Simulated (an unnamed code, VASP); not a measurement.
## Two plane-wave programs on Ga2P

Contents of INCAR:

```
  ALGO = Normal
  EDIFF = 1E-7
  EDIFFG = -0.01
  ENCUT = 500
  GGA = PE
  GGA_COMPAT = F
  IBRION = 2
  ISIF = 3
  ISMEAR = 0
  LASPH = T
  LCHARG = F
  LREAL = F
  LWAVE = F
  NELM = 120
  NELMIN = 4
  NSW = 100
  PREC = Accurate
  SIGMA = 0.1
```

Contents of KPOINTS:

```
k-points
0
Gamma
  8 6 10
```

POSCAR

```
Ga2P
1.0
    5.1313057339      0.0000000000      0.0000000000
    0.0000000000      6.2505043849      0.0000000000
    0.0000000000      0.0000000000      3.7442454984
Ga P
4 2
Direct
    0.1987268617      0.3775614603      0.0000000000
    0.8012731383      0.6224385397      0.0000000000
    0.6987268617      0.1224385397      0.5000000000
    0.3012731383      0.8775614603      0.5000000000
    0.0000000000      0.0000000000      0.0000000000
    0.5000000000      0.5000000000      0.5000000000
```

Input for the unnamed code:

```yaml
crystal:
  lattice:
    - [5.1313057339, 0.0, 0.0]
    - [0.0, 6.2505043849, 0.0]
    - [0.0, 0.0, 3.7442454984]
  atoms:
    - { symbol: Ga, position: [0.1987268617, 0.3775614603, 0.0] }
    - { symbol: Ga, position: [0.8012731383, 0.6224385397, 0.0] }
    - { symbol: Ga, position: [0.6987268617, 0.1224385397, 0.5] }
    - { symbol: Ga, position: [0.3012731383, 0.8775614603, 0.5] }
    - { symbol: P, position: [0.0, 0.0, 0.0] }
    - { symbol: P, position: [0.5, 0.5, 0.5] }
basis:
  ecutwfc: 420
kpoints:
  mp_grid: { grid: [8, 6, 10] }
hamiltonian:
  xc: pbe
scf:
  occupations: { method: gaussian, width: 0.1 }
output:
  forces: true
  stress: true
  eigenvalues: true
relax:
  adjacent_minimum: "off"
  f_tol: 0.01
  max_steps: 80
  cell: { stress_tol: 0.05 }
```

Alike in both runs: task relaxation of cell and atoms; functional PBE; k mesh 8 × 6 × 10; occupations gaussian, width 0.1 eV; no spin polarisation.

|  | VASP | unnamed code |
| --- | --- | --- |
| version | VASP 6.6.1 | unnamed code |
| potentials or method | VASP PAW PBE potentials, release 64 (Ga_d, P) | scalar-relativistic, plane waves, PAW |
| plane-wave cutoff (eV) | 500 | 420 |
| valence electrons in the cell | 62 | 62 |

The unnamed code gave:

- gap on the k mesh at the Fermi level, each at its own relaxed structure (eV): none
- relaxed volume (Å³/atom): 20.14
- relaxed length of the cell vector where the two differ most in proportion (Å): 6.278

Q: What did VASP give for the same quantities?

A: gap on the k mesh at the Fermi level, each at its own relaxed structure (eV): none; relaxed volume (Å³/atom): 20.16; relaxed length of the cell vector where the two differ most in proportion (Å): 6.288.

A gap of «none» marks a metal or a gap that the smearing closes.

Run times:

|  | unnamed code | VASP |
| --- | --- | --- |
| wall time | 6.3 min | not given |
| run on | 1 thread | 1 core |
| processor | Arm Neoverse N1 | virtual AMD Turin |
| launch command | `dft run input.yaml --threads 1 --pin off --max-ram 2560MiB --backend cpu --events-out ev --progress --plain --runs-dir out` | `mpirun -np 1 vasp_std > vasp.out` |

Each time is that of a single run on a shared host, so it is rough. The unnamed code's time covers its whole relaxation, of 5 steps. The unnamed code was a development build. These times show the scale of the cost.
